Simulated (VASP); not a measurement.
# Al4N in VASP: further runs

Al4N is run at these levels: PBE; tasks: single point.

Program: VASP 6.6.1. These are calculated values, not measurements. Logs are shortened: lines on timing, memory, paths and dates and some standing lists are left out, and cuts for length are marked.

**1. The cell of the first run**

The cell holds a slab with vacuum, 5 atoms: a = 2.857 Å, b = 4.040 Å, c = 19.743 Å, α = 90.00°, β = 90.00°, γ = 90.00°.

**2. Single point, PBE**

The input, INCAR:

```
PREC = Accurate ; ENCUT = 520
EDIFF = 1E-6 ; ISMEAR = 0
SIGMA = 0.1 ; LREAL = F
LASPH = T ; NELM = 120
ALGO = Normal ; ISIF = 2
LWAVE = F ; LCHARG = F
LDIPOL = T ; IDIPOL = 3
DIPOL = 0.5 0.5 0.342 ; GGA = PE
NBANDS = 16 ; GGA_COMPAT = F
NELMDL = -8
```

The input, KPOINTS:

```
regular mesh
0
Gamma
  9 7 1
```

The input, POSCAR:

```
Al4N
1.0
    2.8567582918      0.0000000000      0.0000000000
    0.0000000000      4.0400663207      0.0000000000
    0.0000000000      0.0000000000     19.7432786975
Al N
4 1
Direct
    0.5000000000      0.5000000000      0.2026005944
    0.0000000000      0.0000000000      0.2749482105
    0.5000000000      0.5000000000      0.3495466415
    0.0000000000      0.0000000000      0.4175232910
    0.5000000000      0.0000000000      0.4649282424
```

Potentials or basis: VASP PAW PBE potentials, release 64 (Al, N).

On the command line:

```console
cat potpaw_PBE.64/Al/POTCAR potpaw_PBE.64/N/POTCAR > POTCAR
mpirun -np 1 vasp_std > vasp.out
```

OUTCAR:

```text
PREC = Accurate
   ENCUT = 520
   EDIFF = 1E-6
   ISMEAR = 0
   LREAL = F
   LASPH = T
   NELM = 120
   ISIF = 2
   GGA = PE
   NELMDL = -8

 ion  position               nearest neighbor table
   1  0.500  0.500  0.203-   2 2.86   2 2.86   2 2.86   2 2.86   3 2.90
   2  0.000  0.000  0.275-   4 2.81   1 2.86   1 2.86   1 2.86   1 2.86   3 2.88   3 2.88   3 2.88
                             3 2.88
   3  0.500  0.500  0.350-   4 2.81   4 2.81   4 2.81   4 2.81   2 2.88   2 2.88   2 2.88   2 2.88
                             1 2.90
   4  0.000  0.000  0.418-   5 1.71   5 1.71   3 2.81   3 2.81   3 2.81   3 2.81   2 2.81
   5  0.500  0.000  0.465-   4 1.71   4 1.71

  LATTYP: Found a simple orthorhombic cell.
 ALAT       =     2.8567582918
 B/A-ratio  =     1.4142135624
 C/A-ratio  =     6.9110777605

  Lattice vectors:

 A1 = (   2.8567582918,   0.0000000000,   0.0000000000)
 A2 = (   0.0000000000,   4.0400663207,   0.0000000000)
 A3 = (   0.0000000000,   0.0000000000,  19.7432786975)

Analysis of symmetry for initial positions (statically):
=====================================================================
 Subroutine PRICEL returns:
 Original cell was already a primitive cell.

 Routine SETGRP: Setting up the symmetry group for a
 simple orthorhombic supercell.

 Subroutine GETGRP returns: Found  4 space group operations
 (whereof  4 operations were pure point group operations)
 out of a pool of  8 trial point group operations.

The static configuration has the point symmetry C_2v.

Analysis of symmetry for dynamics (positions and initial velocities):
=====================================================================
 Subroutine PRICEL returns:
 Original cell was already a primitive cell.

 Routine SETGRP: Setting up the symmetry group for a
 simple orthorhombic supercell.

 Subroutine GETGRP returns: Found  4 space group operations
 (whereof  4 operations were pure point group operations)
 out of a pool of  8 trial point group operations.

The dynamic configuration has the point symmetry C_2v.

 Subroutine INISYM returns: Found  4 space group operations
 (whereof  4 operations are pure point group operations),
 and found     1 'primitive' translations

----------------------------------------------------------------------------------------

                                     Primitive cell

  volume of cell :     227.8669

  direct lattice vectors                    reciprocal lattice vectors
     2.856758292  0.000000000  0.000000000     0.350047116  0.000000000  0.000000000
     0.000000000  4.040066321  0.000000000     0.000000000  0.247520689  0.000000000
     0.000000000  0.000000000 19.743278697     0.000000000  0.000000000  0.050650149

  length of vectors
     2.856758292  4.040066321 19.743278697     0.350047116  0.247520689  0.050650149

  position of ions in fractional coordinates (direct lattice)
     0.500000000  0.500000000  0.202600594
     0.000000000  0.000000000  0.274948210
     0.500000000  0.500000000  0.349546641
     0.000000000  0.000000000  0.417523291
     0.500000000  0.000000000  0.464928242

  ion indices of the primitive-cell ions
   primitive index   ion index
                 1           1
                 2           2
                 3           3
                 4           4
                 5           5

----------------------------------------------------------------------------------------

 KPOINTS: regular mesh

Automatic generation of k-mesh.
 Grid dimensions read from file:
 generate k-points for:    9    7    1

 Generating k-lattice:

  Cartesian coordinates                     Fractional coordinates (reciprocal lattice)
     0.038894124  0.000000000  0.000000000     0.111111111  0.000000000  0.000000000
     0.000000000  0.035360098  0.000000000     0.000000000  0.142857143  0.000000000
     0.000000000  0.000000000  0.050650149     0.000000000  0.000000000  1.000000000

  Length of vectors
     0.038894124  0.035360098  0.050650149

  Shift w.r.t. Gamma in fractional coordinates (k-lattice)
     0.000000000  0.000000000  0.000000000

 Subroutine IBZKPT returns following result:
 ===========================================

 Found     20 irreducible k-points:

 Following reciprocal coordinates:
            Coordinates               Weight
  0.000000  0.000000  0.000000      1.000000
  0.111111  0.000000  0.000000      2.000000
  0.222222  0.000000  0.000000      2.000000
  0.333333  0.000000  0.000000      2.000000
  0.444444  0.000000  0.000000      2.000000
  0.000000  0.142857  0.000000      2.000000
[... 12 lines left out ...]
  0.333333  0.428571  0.000000      4.000000
  0.444444  0.428571  0.000000      4.000000
   k-points           NKPTS =     20   k-points in BZ     NKDIM =     20   number of bands    NBANDS=     16
   number of dos      NEDOS =    301   number of ions     NIONS =      5
   total plane-waves  NPLWV = 108000
   dimension x,y,z NGX =    24 NGY =   30 NGZ =  150
   dimension x,y,z NGXF=    48 NGYF=   60 NGZF=  300
   ions per type =               4   1
   NGX,Y,Z   is equivalent  to a cutoff of  13.97, 12.34, 12.63 a.u.
   NGXF,Y,Z  is equivalent  to a cutoff of  27.93, 24.69, 25.26 a.u.
 SYSTEM =  unknown system
   PREC   = accura    normal or accurate (medium, high low for compatibility)
   ISTART =      0    job   : 0-new  1-cont  2-samecut
   ICHARG =      2    charge: 1-file 2-atom 10-const
   ISPIN  =      1    spin polarized calculation?
   LNONCOLLINEAR =      F non collinear calculations
   LSORBIT =      F    spin-orbit coupling
   LASPH  =      T    aspherical Exc in radial PAW
   ENCUT  =  520.0 eV  38.22 Ry    6.18 a.u.   5.31  7.51 36.71*2*pi/ulx,y,z
   NELM   =    120;   NELMIN=  2; NELMDL= -8     # of ELM steps
   EDIFF  = 0.1E-05   stopping-criterion for ELM
   LREAL  =      F    real-space projection
   EDIFFG = 0.1E-04   stopping-criterion for IOM
   NSW    =      0    number of steps for IOM
   IBRION =     -1    ionic relax: 0-MD 1-quasi-New 2-CG
   NFREE  =      0    steps in history (QN), initial steepest desc. (CG)
   ISIF   =      2    stress and relaxation
   ISYM   =      2    0-nonsym 1-usesym 2-fastsym
   POTIM  = 0.5000    time-step for ionic-motion
   TEBEG  =    0.0;   TEEND  =   0.0 temperature during run
   PSTRESS=    0.0 pullay stress
   NELECT =      17.0000    total number of electrons
   NUPDOWN=      -1.0000    fix difference up-down
   EMIN   =  10.00;   EMAX   =-10.00  energy-range for DOS
   EFERMI =   0.00;   METHOD = LEGACY
   ISMEAR =     0;   SIGMA  =   0.10  broadening in eV -4-tet -1-fermi 0-gaus
   EFERMI_NEDOS =   21; number of points for ismear=-14 and -15
   IALGO  =     38    algorithm
   IMIX   =      4    mixing-type and parameters
     AMIX     =   0.40;   BMIX     =  1.00
     AMIX_MAG =   1.60;   BMIX_MAG =  1.00
  volume/ion in A,a.u.               =      45.57       307.54
  Fermi-wavevector in a.u.,A,eV,Ry     =   0.689177  1.302356  6.462289  0.474965
  Thomas-Fermi vector in A             =   1.770187
   LORBIT       =      0    0 simple, 1 ext, 2 COOP (PROOUT), +10 PAW based schemes
   GGA     = PE    functional components
   LHFCALC =     F    Hartree Fock is set to
   AEXX    =    0.0000 exact exchange contribution
   IVDW    =     0    specifies the selected vdW correction
   LEPSILON=     F    determine dielectric tensor
   LRPA    =     F    only Hartree local field effects (RPA)
 non-spin polarized calculation
 Gauss-broadening in eV      SIGMA  =   0.10
  energy-cutoff  :      520.00
  volume of cell :      227.87
 maximum number of plane-waves:      6163
 NGX is ok and might be reduce to    24
   NGX = 11   NGY = 15   NGZ = 73

 dipolmoment           0.000000      0.000000     -0.016074 electrons x Angstroem

 number of electron      16.9999999 magnetization

 dipolmoment           0.000000      0.000000      0.213216 electrons x Angstroem

 Free energy of the ion-electron system (eV)
  ---------------------------------------------------
  ext. energy  EPLUGINS =         0.00000000
  ---------------------------------------------------
  free energy    TOTEN  =       -21.02926180 eV

  energy without entropy =      -21.01522941  energy(sigma->0) =      -21.02224560

 E-fermi :  -1.6528     XC(G=0):  -4.2135

 val. band max:       -1.7416304004   @ k =   0.2222   0.2857   0.0000
 cond. band min:      -1.6396448952   @ k =   0.4444   0.2857   0.0000
 fundamental gap:      0.1019855052
 Fermi energy:        -1.6527678511

 k-point     1 :       0.0000    0.0000    0.0000
  band No.  band energies     occupation
      1     -15.4759      2.00000
      2     -11.5663      2.00000
      3      -8.6478      2.00000
      4      -4.9720      2.00000
      5      -4.1375      2.00000
      6      -2.8914      2.00000
[... 8 lines left out ...]
     15       3.6710      0.00000
     16       4.7150      0.00000

 k-point     2 :       0.1111    0.0000    0.0000
  band No.  band energies     occupation
      1     -15.3634      2.00000
      2     -11.3515      2.00000
      3      -8.4444      2.00000
      4      -4.7867      2.00000
      5      -3.9670      2.00000
      6      -3.1283      2.00000
[... 8 lines left out ...]
     15       3.8030      0.00000
     16       4.0940      0.00000

 k-point     3 :       0.2222    0.0000    0.0000
  band No.  band energies     occupation
      1     -15.0580      2.00000
      2     -10.7100      2.00000
      3      -7.8466      2.00000
      4      -4.3929      2.00000
      5      -4.0277      2.00000
      6      -3.4847      2.00000
[... 8 lines left out ...]
     15       3.5888      0.00000
     16       4.3009      0.00000
[... 286 lines left out ...]
 k-point    19 :       0.3333    0.4286    0.0000
  band No.  band energies     occupation
      1     -14.5719      2.00000
      2      -8.1081      2.00000
      3      -6.9027      2.00000
      4      -5.7033      2.00000
      5      -5.1284      2.00000
      6      -4.2296      2.00000
[... 8 lines left out ...]
     15       2.5166      0.00000
     16       4.1906      0.00000

 k-point    20 :       0.4444    0.4286    0.0000
  band No.  band energies     occupation
      1     -14.3005      2.00000
      2      -6.7411      2.00000
      3      -6.0062      2.00000
      4      -5.3648      2.00000
      5      -4.5357      2.00000
      6      -4.1702      2.00000
[... 8 lines left out ...]
     15       2.8851      0.00000
     16       4.1239      0.00000

------------------------ aborting loop because EDIFF is reached ----------------------------------------

 vacuum level on the upper side and lower side of the slab       (xc-potential included)         1.608        -1.645

  FORCE on cell =-STRESS in cart. coord.  units (eV):
  Direction    XX          YY          ZZ          XY          YZ          ZX
  --------------------------------------------------------------------------------------
  -------------------------------------------------------------------------------------
  Total        7.3820377     -0.6718658      0.2535925      0.0000000      0.0000000      0.0000000
  in kB       51.9045670     -4.7240214      1.7830590      0.0000000      0.0000000      0.0000000
  external PRESSURE =      16.3212016 kB  Pullay stress =       0.0000000 kB

 VOLUME and BASIS-vectors are now :
 -----------------------------------------------------------------------------
  energy-cutoff  :      520.00
  volume of cell :      227.87
      direct lattice vectors                 reciprocal lattice vectors
     2.856758292  0.000000000  0.000000000     0.350047116  0.000000000  0.000000000
     0.000000000  4.040066321  0.000000000     0.000000000  0.247520689  0.000000000
     0.000000000  0.000000000 19.743278697     0.000000000  0.000000000  0.050650149

 POSITION                                       TOTAL-FORCE (eV/Angst)
 -----------------------------------------------------------------------------------
      1.42838      2.02003      4.00000         0.000000      0.000000      0.118656
      0.00000      0.00000      5.42838         0.000000      0.000000     -0.277713
      1.42838      2.02003      6.90120         0.000000      0.000000      0.038333
      0.00000      0.00000      8.24328         0.000000      0.000000      0.095390
      1.42838      0.00000      9.17921         0.000000      0.000000      0.025333
 -----------------------------------------------------------------------------------
    total drift:                                0.000000      0.000000     -0.000174

  FREE ENERGIE OF THE ION-ELECTRON SYSTEM (eV)
  ---------------------------------------------------
  free  energy   TOTEN  =       -21.0292617981 eV

  energy  without entropy=      -21.0152294082  energy(sigma->0) =      -21.02224560

 vacuum level on the upper side and lower side of the slab         5.874         2.531
```

Wall time 2.2 min (1 thread of Intel Xeon 8481C, shared host); peak memory 0.35 GiB.

Results:

- Free energy: -21.0293 eV
- Largest force: 0.278 eV/Å
- Band gap on the k mesh: zero (an odd number of electrons rules out a gap without spin polarisation)

Forces in eV/Å, atoms in the order of the input:
```
Al   0.000  0.000  0.119
Al   0.000  0.000 -0.278
Al   0.000  0.000  0.038
Al   0.000  0.000  0.095
N    0.000  0.000  0.025
```

Levels at points of the mesh, in eV from the Fermi level:
```tsv
k point	band 5	band 6	band 7	band 8	band 9	band 10	band 11	band 12
(0.00, 0.00, 0.00)	-2.48	-1.24	-1.19	-0.79	-0.16	0.83	1.39	3.09
```

(Continued in part 2 of 2.)

The gap in the log of VASP goes by the Fermi energy; the results here count the filled bands.